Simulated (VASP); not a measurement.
Input of a VASP 6.6.1 run:

Contents of INCAR:

```
SYSTEM = Si3N4
PREC = Accurate
ENCUT = 520
EDIFF = 1E-6
ISMEAR = 0
SIGMA = 0.02
LREAL = .FALSE.
LASPH = .TRUE.
NELM = 100
ALGO = Normal
ISIF = 2
LWAVE = .FALSE.
LCHARG = .FALSE.
IBRION = 2
NSW = 60
EDIFFG = -0.002
```

File KPOINTS:

```
regular mesh
0
G
  6 6 6
  0 0 0
```

Contents of POSCAR:

```
Si3N4
1.0
    0.0000000000      3.8649930439      3.8649930439
    3.8649930439      0.0000000000      3.8649930439
    3.8649930439      3.8649930439      0.0000000000
Si N
6 8
Direct
    0.6250000000      0.6250000000      0.1250000000
    0.6250000000      0.1250000000      0.6250000000
    0.1250000000      0.6250000000      0.6250000000
    0.6250000000      0.6250000000      0.6250000000
    0.2500000000      0.2500000000      0.2500000000
    0.0000000000      0.0000000000      0.0000000000
    0.8675723418      0.8675723418      0.8675723418
    0.8527170255      0.3824276582      0.3824276582
    0.3824276582      0.3824276582      0.8527170255
    0.3824276582      0.8527170255      0.3824276582
    0.8675723418      0.8675723418      0.3972829745
    0.8675723418      0.3972829745      0.8675723418
    0.3824276582      0.3824276582      0.3824276582
    0.3972829745      0.8675723418      0.8675723418
```

Potentials or basis: VASP PAW LDA potentials, release 64 (Si, N).

Run with:

```bash
$ cat potpaw_LDA.64/Si/POTCAR potpaw_LDA.64/N/POTCAR > POTCAR
$ mpirun -np 1 vasp_std > vasp.out
```

What does it give for the band gap on the k mesh?

3.29 eV (least direct gap 3.33 eV).

What does it give for the energy gained by relaxing?

0.0 meV/atom.

Final structure:
```xyz
14
Lattice="0.0000 3.8650 3.8650 3.8650 0.0000 3.8650 3.8650 3.8650 0.0000" Properties=species:S:1:pos:R:3 pbc="T T T"
Si    2.8987    2.8987    4.8312
Si    2.8987    4.8312    2.8987
Si    4.8312    2.8987    2.8987
Si    4.8312    4.8312    4.8312
Si    1.9325    1.9325    1.9325
Si    0.0000    0.0000    0.0000
N     6.7058    6.7058    6.7058
N     2.9567    4.7733    4.7733
N     4.7733    4.7733    2.9567
N     4.7733    2.9567    4.7733
N     4.8892    4.8892    6.7058
N     4.8892    6.7058    4.8892
N     2.9567    2.9567    2.9567
N     6.7058    4.8892    4.8892
```

Caveat: the cell differs from its parent crystal (strained cell). A k mesh can miss the band edges.

Time and hardware: the LDA relaxation behind this (14 atoms in its input) took 2.9 min of wall time on one MPI rank of AMD EPYC (Zen 3). The host was shared, so the time is rough.
